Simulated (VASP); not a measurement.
# Ru in VASP: a series of runs, part 2 of 2

VASP 6.6.1. The steps go on from the part before.

## Step 3: Single point, r2SCAN (biaxial strain in the a-b plane: +2.0 %, then relaxed in part)

The input, POSCAR:

```
Ru
1.0
    2.7565140876      0.0000000000      0.0000000000
   -1.3782570438      2.3872112257      0.0000000000
    0.0000000000      0.0000000000      4.2151448983
Ru
2
Direct
    0.3333333333      0.6666666667      0.2500000000
    0.6666666667      0.3333333333      0.7500000000
```

The input, INCAR.step1:

```
PREC = Accurate
ENCUT = 520
ISMEAR = 0
SIGMA = 0.1
LREAL = F
LASPH = T
NELM = 60
NBANDS = 21
GGA = PE
ALGO = Normal
EDIFF = 1E-4
LWAVE = T
LCHARG = F
```

The input, INCAR.step2:

```
PREC = Accurate
ENCUT = 520
EDIFF = 1E-6
ISMEAR = 0
SIGMA = 0.1
LREAL = F
LASPH = T
NELM = 60
ALGO = Normal
ISIF = 2
LWAVE = F
LCHARG = F
METAGGA = R2SCAN
LMIXTAU = T
NBANDS = 21
ISTART = 1
```

The input, KPOINTS:

```
Automatic mesh
0
Gamma
  24 24 12
```

Potentials or basis: VASP PAW PBE potentials, release 64 (Ru_pv).

On the command line:

```
$ cat potpaw_PBE.64/Ru_pv/POTCAR > POTCAR
$ cp INCAR.step1 INCAR
$ mpirun -np 1 vasp_std > vasp.out
$ cp INCAR.step2 INCAR
$ mpirun -np 1 vasp_std > vasp.out
```

OUTCAR:

```text
PREC = Accurate
   ENCUT = 520
   EDIFF = 1E-6
   ISMEAR = 0
   LREAL = F
   LASPH = T
   NELM = 60
   ISIF = 2
   METAGGA = R2SCAN
   ISTART = 1

 ion  position               nearest neighbor table
   1  0.333  0.667  0.250-   2 2.64   2 2.64   2 2.64   2 2.64   2 2.64   2 2.64
   2  0.667  0.333  0.750-   1 2.64   1 2.64   1 2.64   1 2.64   1 2.64   1 2.64

  LATTYP: Found a hexagonal cell.
 ALAT       =     2.7565140876
 C/A-ratio  =     1.5291577566

  Lattice vectors:

 A1 = (   2.7565140876,   0.0000000000,   0.0000000000)
 A2 = (  -1.3782570438,   2.3872112257,   0.0000000000)
 A3 = (   0.0000000000,   0.0000000000,   4.2151448983)

Analysis of symmetry for initial positions (statically):
=====================================================================
 Subroutine PRICEL returns:
 Original cell was already a primitive cell.

 Routine SETGRP: Setting up the symmetry group for a
 hexagonal supercell.

 Subroutine GETGRP returns: Found 24 space group operations
 (whereof 12 operations were pure point group operations)
 out of a pool of 24 trial point group operations.

The static configuration has the point symmetry D_3d.
 The point group associated with its full space group is D_6h.

Analysis of symmetry for dynamics (positions and initial velocities):
=====================================================================
 Subroutine PRICEL returns:
 Original cell was already a primitive cell.

 Routine SETGRP: Setting up the symmetry group for a
 hexagonal supercell.

 Subroutine GETGRP returns: Found 24 space group operations
 (whereof 12 operations were pure point group operations)
 out of a pool of 24 trial point group operations.

[... 111 lines left out ...]
   PSTRESS=    0.0 pullay stress
   NELECT =      28.0000    total number of electrons
   NUPDOWN=      -1.0000    fix difference up-down
   EMIN   =  10.00;   EMAX   =-10.00  energy-range for DOS
   EFERMI =   0.00;   METHOD = LEGACY
   ISMEAR =     0;   SIGMA  =   0.10  broadening in eV -4-tet -1-fermi 0-gaus
   EFERMI_NEDOS =   21; number of points for ismear=-14 and -15
   IALGO  =     38    algorithm
   IMIX   =      4    mixing-type and parameters
     AMIX     =   0.40;   BMIX     =  1.00
     AMIX_MAG =   1.60;   BMIX_MAG =  1.00
  volume/ion in A,a.u.               =      13.87        93.59
  Fermi-wavevector in a.u.,A,eV,Ry     =   1.642251  3.103405 36.694774  2.696990
  Thomas-Fermi vector in A             =   2.732585
   LORBIT       =      0    0 simple, 1 ext, 2 COOP (PROOUT), +10 PAW based schemes
   METAGGA = R2SCAN    functional components
   LHFCALC =     F    Hartree Fock is set to
   AEXX    =    0.0000 exact exchange contribution
   IVDW    =     0    specifies the selected vdW correction
   LEPSILON=     F    determine dielectric tensor
   LRPA    =     F    only Hartree local field effects (RPA)
 non-spin polarized calculation
 Gauss-broadening in eV      SIGMA  =   0.10
  energy-cutoff  :      520.00
  volume of cell :       27.74
 maximum number of plane-waves:       759
 NGX is ok and might be reduce to    24

 number of electron      27.9999996 magnetization

 Free energy of the ion-electron system (eV)
  ---------------------------------------------------
  ext. energy  EPLUGINS =         0.00000000
  ---------------------------------------------------
  free energy    TOTEN  =       -50.82478881 eV

  energy without entropy =      -50.81660681  energy(sigma->0) =      -50.82069781

 E-fermi :  12.3642     XC(G=0): -15.2541

 val. band max:       12.3587958531   @ k =   0.2917   0.1667   0.2500
 cond. band min:      12.3643949909   @ k =   0.2500   0.2083   0.1667
 fundamental gap:      0.0055991378
 Fermi energy:        12.3642065932

 k-point     1 :       0.0000    0.0000    0.0000
  band No.  band energies     occupation
      1     -32.7115      2.00000
      2     -31.7708      2.00000
      3     -31.7708      2.00000
      4     -31.5665      2.00000
      5     -31.5665      2.00000
      6     -31.4785      2.00000
[... 565 lines left out ...]
     20      20.7394      0.00000
     21      23.8639      0.00000

 [... further k-points ...]

------------------------ aborting loop because EDIFF is reached ----------------------------------------

  FORCE on cell =-STRESS in cart. coord.  units (eV):
  Direction    XX          YY          ZZ          XY          YZ          ZX
  --------------------------------------------------------------------------------------
  -------------------------------------------------------------------------------------
  Total       -1.8524391     -1.8524391      0.2607773      0.0000000      0.0000000     -0.0000000
  in kB     -107.0017681   -107.0017681     15.0631824      0.0000000      0.0000000     -0.0000000
  external PRESSURE =     -66.3134513 kB  Pullay stress =       0.0000000 kB

 VOLUME and BASIS-vectors are now :
 -----------------------------------------------------------------------------
  energy-cutoff  :      520.00
  volume of cell :       27.74
      direct lattice vectors                 reciprocal lattice vectors
     2.756514088  0.000000000  0.000000000     0.362777032  0.209449417  0.000000000
    -1.378257044  2.387211226  0.000000000     0.000000000  0.418898834  0.000000000
     0.000000000  0.000000000  4.215144898     0.000000000  0.000000000  0.237239769

 POSITION                                       TOTAL-FORCE (eV/Angst)
 -----------------------------------------------------------------------------------
     -0.00000      1.59147      1.05379         0.000000      0.000000      0.000000
      1.37826      0.79574      3.16136        -0.000000     -0.000000      0.000000
 -----------------------------------------------------------------------------------
    total drift:                                0.000000     -0.000000      0.000000

  FREE ENERGIE OF THE ION-ELECTRON SYSTEM (eV)
  ---------------------------------------------------
  free  energy   TOTEN  =       -50.8247888099 eV

  energy  without entropy=      -50.8166068100  energy(sigma->0) =      -50.82069781
```

OUTCAR.step1:

```text
PREC = Accurate
   ENCUT = 520
   ISMEAR = 0
   LREAL = F
   LASPH = T
[... 800 lines left out ...]
 -----------------------------------------------------------------------------------
     -0.00000      1.59147      1.05379         0.000000      0.000000      0.000000
      1.37826      0.79574      3.16136        -0.000000      0.000000      0.000000
 -----------------------------------------------------------------------------------
    total drift:                                0.000000     -0.000000      0.000000

  FREE ENERGIE OF THE ION-ELECTRON SYSTEM (eV)
  ---------------------------------------------------
  free  energy   TOTEN  =       -18.4477211623 eV

  energy  without entropy=      -18.4391324613  energy(sigma->0) =      -18.44342681
```

Run time: 9.3 min. Hardware: 1 thread of Intel Xeon Platinum 8259CL at 2.50GHz (Skylake/Cascade Lake), shared host; peak memory 0.31 GiB.

What came out:

| Property | Result |
| --- | --- |
| Free energy | -50.8248 eV |
| Pressure | -6.6 GPa |
| Band gap on the k mesh | zero (bands 14 and 15 overlap by 3.20 eV) |

Caveat: the cell differs from its parent crystal (biaxial strain in the a-b plane: +2.0 %, then relaxed in part); the stress differs along the axes, from -11 to 2 GPa; the PAW data sets were made with another functional, which shifts forces and pressure a little.

## Step 4: Single point, r2SCAN (biaxial strain in the a-b plane: +3.0 %)

The input, POSCAR:

```
Ru
1.0
    2.7835387355      0.0000000000      0.0000000000
   -1.3917693677      2.4106152573      0.0000000000
    0.0000000000      0.0000000000      4.1890539097
Ru
2
Direct
    0.3333333333      0.6666666667      0.2500000000
    0.6666666667      0.3333333333      0.7500000000
```

The input, INCAR.step1:

```
SYSTEM = Ru
ALGO     = Normal         ! electronic algorithm
EDIFF    = 1E-4           ! SCF threshold, eV
ENCUT    = 520            ! plane-wave cutoff, eV
GGA      = PE             ! functional
ISMEAR   = 0              ! smearing method
LASPH    = .True.         ! aspherical terms in the spheres
LCHARG   = .False.        ! write CHGCAR
LREAL    = .False.        ! projectors in reciprocal space
LWAVE    = .True.         ! write WAVECAR
NBANDS   = 21             ! bands
NELM     = 60             ! most SCF steps
PREC     = Accurate       ! precision mode
SIGMA    = 0.1            ! smearing width, eV
```

The input, INCAR.step2:

```
SYSTEM = Ru
ALGO     = Normal         ! electronic algorithm
EDIFF    = 1E-6           ! SCF threshold, eV
ENCUT    = 520            ! plane-wave cutoff, eV
ISIF     = 2              ! what is computed and relaxed
ISMEAR   = 0              ! smearing method
ISTART   = 1            
LASPH    = .True.         ! aspherical terms in the spheres
LCHARG   = .True.         ! write CHGCAR
LELF     = .True.         ! ELF
LMIXTAU  = .True.       
LREAL    = .False.        ! projectors in reciprocal space
LVHAR    = .True.       
LWAVE    = .False.        ! write WAVECAR
METAGGA  = R2SCAN         ! meta-GGA
NBANDS   = 21             ! bands
NELM     = 60             ! most SCF steps
PREC     = Accurate       ! precision mode
SIGMA    = 0.1            ! smearing width, eV
```

The input, KPOINTS:

```
k-points
0
Gamma
  24 24 12
  0 0 0
```

Potentials or basis: VASP PAW PBE potentials, release 64 (Ru_pv).

On the command line:

```
$ cat potpaw_PBE.64/Ru_pv/POTCAR > POTCAR
$ cp INCAR.step1 INCAR
$ mpirun -np 1 vasp_std > vasp.out
$ cp INCAR.step2 INCAR
$ mpirun -np 1 vasp_std > vasp.out
```

OUTCAR:

```text
SYSTEM = Ru
   EDIFF = 1E-6
   ENCUT = 520
   ISIF = 2
   ISMEAR = 0
   ISTART = 1
   LASPH = .True.
   LREAL = .False.
   METAGGA = R2SCAN
   NELM = 60
   PREC = Accurate

 ion  position               nearest neighbor table
   1  0.333  0.667  0.250-   2 2.64   2 2.64   2 2.64   2 2.64   2 2.64   2 2.64
   2  0.667  0.333  0.750-   1 2.64   1 2.64   1 2.64   1 2.64   1 2.64   1 2.64

  LATTYP: Found a hexagonal cell.
 ALAT       =     2.7835387355
 C/A-ratio  =     1.5049382487

  Lattice vectors:

 A1 = (   2.7835387355,   0.0000000000,   0.0000000000)
 A2 = (  -1.3917693677,   2.4106152573,   0.0000000000)
 A3 = (   0.0000000000,   0.0000000000,   4.1890539097)

Analysis of symmetry for initial positions (statically):
=====================================================================
 Subroutine PRICEL returns:
 Original cell was already a primitive cell.

 Routine SETGRP: Setting up the symmetry group for a
 hexagonal supercell.

 Subroutine GETGRP returns: Found 24 space group operations
 (whereof 12 operations were pure point group operations)
 out of a pool of 24 trial point group operations.

The static configuration has the point symmetry D_3d.
 The point group associated with its full space group is D_6h.
[... 160 lines left out ...]

  energy without entropy =      -50.76999635  energy(sigma->0) =      -50.77391265

 E-fermi :  12.1292     XC(G=0): -15.1568

 val. band max:       12.1278443590   @ k =   0.2500   0.0833   0.1667
 cond. band min:      12.1352668939   @ k =   0.3333   0.0417   0.2500
 fundamental gap:      0.0074225349
 Fermi energy:        12.1291937571

 k-point     1 :       0.0000    0.0000    0.0000
  band No.  band energies     occupation
      1     -32.9170      2.00000
      2     -32.0148      2.00000
      3     -32.0148      2.00000
      4     -31.8024      2.00000
      5     -31.8024      2.00000
      6     -31.6998      2.00000
[... 565 lines left out ...]
     20      20.5072      0.00000
     21      23.5579      0.00000

 [... further k-points ...]

------------------------ aborting loop because EDIFF is reached ----------------------------------------

  FORCE on cell =-STRESS in cart. coord.  units (eV):
  Direction    XX          YY          ZZ          XY          YZ          ZX
  --------------------------------------------------------------------------------------
  -------------------------------------------------------------------------------------
  Total       -2.7787466     -2.7787466      0.3369020     -0.0000000     -0.0000000     -0.0000000
  in kB     -158.3865915   -158.3865915     19.2031763     -0.0000000     -0.0000000     -0.0000000
  external PRESSURE =     -99.1900022 kB  Pullay stress =       0.0000000 kB

 VOLUME and BASIS-vectors are now :
 -----------------------------------------------------------------------------
  energy-cutoff  :      520.00
  volume of cell :       28.11
      direct lattice vectors                 reciprocal lattice vectors
     2.783538736  0.000000000  0.000000000     0.359254925  0.207415928  0.000000000
    -1.391769368  2.410615257  0.000000000     0.000000000  0.414831855  0.000000000
     0.000000000  0.000000000  4.189053910     0.000000000  0.000000000  0.238717386

 POSITION                                       TOTAL-FORCE (eV/Angst)
 -----------------------------------------------------------------------------------
     -0.00000      1.60708      1.04726        -0.000000      0.000000      0.000000
      1.39177      0.80354      3.14179         0.000000     -0.000000      0.000000
 -----------------------------------------------------------------------------------
    total drift:                               -0.000000      0.000000     -0.000000

  FREE ENERGIE OF THE ION-ELECTRON SYSTEM (eV)
  ---------------------------------------------------
  free  energy   TOTEN  =       -50.7778289460 eV

  energy  without entropy=      -50.7699963521  energy(sigma->0) =      -50.77391265
```

OSZICAR.step1:

```text
N       E                     dE             d eps       ncg     rms          rms(c)
DAV:   1     0.285664409479E+03    0.28566E+03   -0.17619E+04 17958   0.148E+03
DAV:   2    -0.140566039914E+02   -0.29972E+03   -0.29081E+03 18434   0.442E+02
DAV:   3    -0.197319179467E+02   -0.56753E+01   -0.56428E+01 21079   0.681E+01
DAV:   4    -0.197754095150E+02   -0.43492E-01   -0.43440E-01 22515   0.565E+00
DAV:   5    -0.197759844225E+02   -0.57491E-03   -0.57107E-03 20740   0.570E-01    0.164E+01
DAV:   6    -0.184866886790E+02    0.12893E+01   -0.29777E+00 20309   0.168E+01    0.414E+00
DAV:   7    -0.184185725137E+02    0.68116E-01   -0.39007E-01 20712   0.454E+00    0.988E-01
DAV:   8    -0.184117755731E+02    0.67969E-02   -0.17323E-02 19608   0.103E+00    0.326E-01
DAV:   9    -0.184113728962E+02    0.40268E-03   -0.87222E-04 20587   0.311E-01    0.321E-02
DAV:  10    -0.184113841071E+02   -0.11211E-04   -0.58396E-05 12186   0.786E-02
   1 F= -.18411384E+02 E0= -.18407265E+02  d E =-.823918E-02
```

Run time: 9.8 min. Hardware: 1 thread of Intel Xeon Platinum 8259CL at 2.50GHz (Skylake/Cascade Lake), shared host; peak memory 0.31 GiB.

Results:

- Free energy: -50.7778 eV
- Pressure: -9.9 GPa
- Band gap on the k mesh: zero (bands 14 and 15 overlap by 3.15 eV)

Levels at points of the mesh, in eV from the Fermi level:
| k point | band 12 | band 13 | band 14 | band 15 | band 16 | band 17 |
| --- | --- | --- | --- | --- | --- | --- |
| (0.00, 0.00, 0.00) | -1.86 | -1.86 | -1.80 | -1.80 | 1.14 | 1.14 |
| (0.50, 0.00, 0.00) | -1.82 | -1.25 | 1.07 | 1.60 | 2.05 | 3.88 |
| (0.00, 0.00, 0.50) | -2.95 | -2.46 | -2.46 | 0.56 | 0.56 | 0.56 |
| (0.50, 0.00, 0.50) | -1.27 | 0.38 | 0.38 | 1.41 | 1.41 | 3.32 |

Caveat: the cell differs from its parent crystal (biaxial strain in the a-b plane: +3.0 %); the stress differs along the axes, from -16 to 2 GPa; the PAW data sets were made with another functional, which shifts forces and pressure a little.

## Step 5: Single point, r2SCAN (shear of c along a, cell held: +1.0 %, then relaxed in part)

The input, POSCAR:

```
Ru
1.0
    2.7024647917      0.0000000000      0.0000000000
   -1.3512323959      2.3404031625      0.0000000000
    0.0426583901      0.0000000000      4.2658390133
Ru
2
Direct
    0.3333333334      0.6666666667      0.2500000000
    0.6666666666      0.3333333333      0.7500000000
```

The input, INCAR.step1:

```
SYSTEM = Ru
PREC     = Accurate       ! precision mode
ENCUT    = 520            ! plane-wave cutoff, eV
ISMEAR   = 0              ! smearing method
SIGMA    = 0.1            ! smearing width, eV
LREAL    = .False.        ! projectors in reciprocal space
LASPH    = .True.         ! aspherical terms in the spheres
NELM     = 60             ! most SCF steps
NBANDS   = 21             ! bands
GGA      = PE             ! functional
ALGO     = Normal         ! electronic algorithm
EDIFF    = 1E-4           ! SCF threshold, eV
LWAVE    = .True.         ! write WAVECAR
LCHARG   = .False.        ! write CHGCAR
KPAR     = 4
```

The input, INCAR.step2:

```
SYSTEM = Ru
PREC     = Accurate       ! precision mode
ENCUT    = 520            ! plane-wave cutoff, eV
EDIFF    = 1E-6           ! SCF threshold, eV
ISMEAR   = 0              ! smearing method
SIGMA    = 0.1            ! smearing width, eV
LREAL    = .False.        ! projectors in reciprocal space
LASPH    = .True.         ! aspherical terms in the spheres
NELM     = 60             ! most SCF steps
ALGO     = Normal         ! electronic algorithm
ISIF     = 2              ! what is computed and relaxed
LWAVE    = .False.        ! write WAVECAR
LCHARG   = .False.        ! write CHGCAR
METAGGA  = R2SCAN         ! meta-GGA
LMIXTAU  = .True.       
NBANDS   = 21             ! bands
ISTART   = 1            
KPAR     = 4
```

The input, KPOINTS:

```
regular mesh
0
Gamma
  24 24 12
  0 0 0
```

On the command line:

```
$ cat potpaw_PBE.64/Ru_pv/POTCAR > POTCAR
$ cp INCAR.step1 INCAR
$ mpirun -np 4 vasp_std > vasp.out
$ cp INCAR.step2 INCAR
$ mpirun -np 4 vasp_std > vasp.out
```

Wall time 17 min (4 MPI ranks of Oxide Virtual Turin-like, shared host); peak memory 0.78 GiB.

Results (log left out):

| Quantity | Value |
| --- | --- |
| Free energy | -50.8570 eV |
| Pressure | 1.6 GPa |
| Band gap on the k mesh | zero (bands 14 and 15 overlap by 3.32 eV) |

Forces in eV/Å, atoms in the order of the input:
```
Ru   0.000  0.002  0.000
Ru   0.000 -0.002  0.000
```

Stress tensor (GPa, compression positive):
```
 1.83  0.00 -2.02
 0.00  1.83  0.00
-2.02  0.00  1.10
```

Levels at points of the mesh, in eV from the Fermi level:
```csv
k point,band 10,band 11,band 12,band 13,band 14,band 15,band 16,band 17,band 18,band 19
"(0.00, 0.00, 0.00)",-2.75,-2.54,-2.03,-2.03,-1.51,-1.51,1.22,1.22,1.37,8.38
"(0.50, 0.00, 0.00)",-3.22,-2.21,-1.91,-1.59,1.46,1.90,2.00,4.24,6.43,8.38
"(0.00, 0.50, 0.00)",-3.22,-2.20,-1.91,-1.60,1.46,1.90,1.99,4.24,6.43,8.38
"(0.00, 0.00, 0.50)",-2.95,-2.94,-2.94,-2.84,-2.84,0.49,0.49,0.61,0.61,8.38
"(0.50, 0.00, 0.50)",-4.78,-1.17,-1.13,0.43,0.47,1.71,1.75,3.51,3.58,8.38
"(0.00, 0.50, 0.50)",-4.80,-1.15,-1.15,0.45,0.45,1.73,1.73,3.54,3.54,8.38
```

Caveat: the cell differs from its parent crystal (shear of c along a, cell held: +1.0 %, then relaxed in part); the PAW data sets were made with another functional, which shifts forces and pressure a little.

## Step 6: Overview

| cell | gap on the mesh (eV) | pressure (GPa) |
| --- | --- | --- |
| a = 2.757, b = 2.757, c = 4.215 Å, angles 90.0, 90.0, 120.0°, 2 atoms | none | -6.6 |
| a = 2.784, b = 2.784, c = 4.189 Å, angles 90.0, 90.0, 120.0°, 2 atoms | none | -9.9 |
| a = 2.702, b = 2.702, c = 4.266 Å, angles 90.3, 89.4, 120.0°, 2 atoms | none | 1.6 |

Alike in all rows: task single point; level r2SCAN; potentials or basis VASP PAW PBE potentials, release 64 (Ru_pv); no spin polarisation; k mesh 24 × 24 × 12; cutoff (eV) 520; smearing gaussian 0.1 eV.

Caveats: the PAW data sets were made with another functional, which shifts forces and pressure a little; the stress differs along the axes, from -11 to 2 GPa (at least some runs); the stress differs along the axes, from -16 to 2 GPa (at least some runs).

Total energies depend on the potentials used, so only differences within one code and one set of settings carry meaning.
